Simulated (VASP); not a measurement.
Here is a VASP 6.6.1 calculation.

The input POSCAR:

```
Pt
1.0
    0.0000000000      1.9699559449      1.9699559449
    1.9699559449      0.0000000000      1.9699559449
    1.9699559449      1.9699559449      0.0000000000
Pt
1
Direct
    0.0000000000      0.0000000000      0.0000000000
```

Contents of INCAR.step1:

```
SYSTEM = Pt
PREC     = Accurate       ! precision mode
ENCUT    = 550            ! plane-wave cutoff, eV
ISMEAR   = -1             ! smearing method
SIGMA    = 0.02           ! smearing width, eV
LREAL    = .False.        ! projectors in reciprocal space
LASPH    = .True.         ! aspherical terms in the spheres
NELM     = 120            ! most SCF steps
NBANDS   = 11             ! bands
GGA      = PE             ! functional
ALGO     = Normal         ! electronic algorithm
EDIFF    = 1E-5           ! SCF threshold, eV
LWAVE    = .True.         ! write WAVECAR
LCHARG   = .False.        ! write CHGCAR
GGA_COMPAT= .False.
```

INCAR.step2

```
SYSTEM = Pt
PREC     = Accurate       ! precision mode
ENCUT    = 550            ! plane-wave cutoff, eV
EDIFF    = 1E-6           ! SCF threshold, eV
ISMEAR   = -1             ! smearing method
SIGMA    = 0.02           ! smearing width, eV
LREAL    = .False.        ! projectors in reciprocal space
LASPH    = .True.         ! aspherical terms in the spheres
NELM     = 120            ! most SCF steps
ALGO     = Normal         ! electronic algorithm
ISIF     = 2              ! what is computed and relaxed
LWAVE    = .False.        ! write WAVECAR
LCHARG   = .True.         ! write CHGCAR
METAGGA  = R2SCAN         ! meta-GGA
LMIXTAU  = .True.       
LELF     = .True.         ! ELF
LVHAR    = .True.       
NBANDS   = 11             ! bands
ISTART   = 1            
GGA_COMPAT= .False.
```

KPOINTS

```
regular mesh
0
Gamma
  12 12 12
  0 0 0
```

Potentials or basis: VASP PAW PBE potentials, release 64 (Pt).

Command:

```bash
$ cat potpaw_PBE.64/Pt/POTCAR > POTCAR
$ cp INCAR.step1 INCAR
$ mpirun -np 1 vasp_std > vasp.out
$ cp INCAR.step2 INCAR
$ mpirun -np 1 vasp_std > vasp.out
```

(1) What does it give for the pressure?

(2) Estimate the band gap on the k mesh.

Answers

(1) 0.9 GPa.

(2) zero (bands 5 and 6 overlap by 2.32 eV).

Caveat: the PAW data sets were made with another functional, which shifts forces and pressure a little; spin-orbit coupling is left out, which moves the levels of the heavy elements.

Time and hardware: the r2SCAN single point behind this took 57 s of wall time on one MPI rank of Intel Xeon (Emerald Rapids). The host was shared with other jobs.
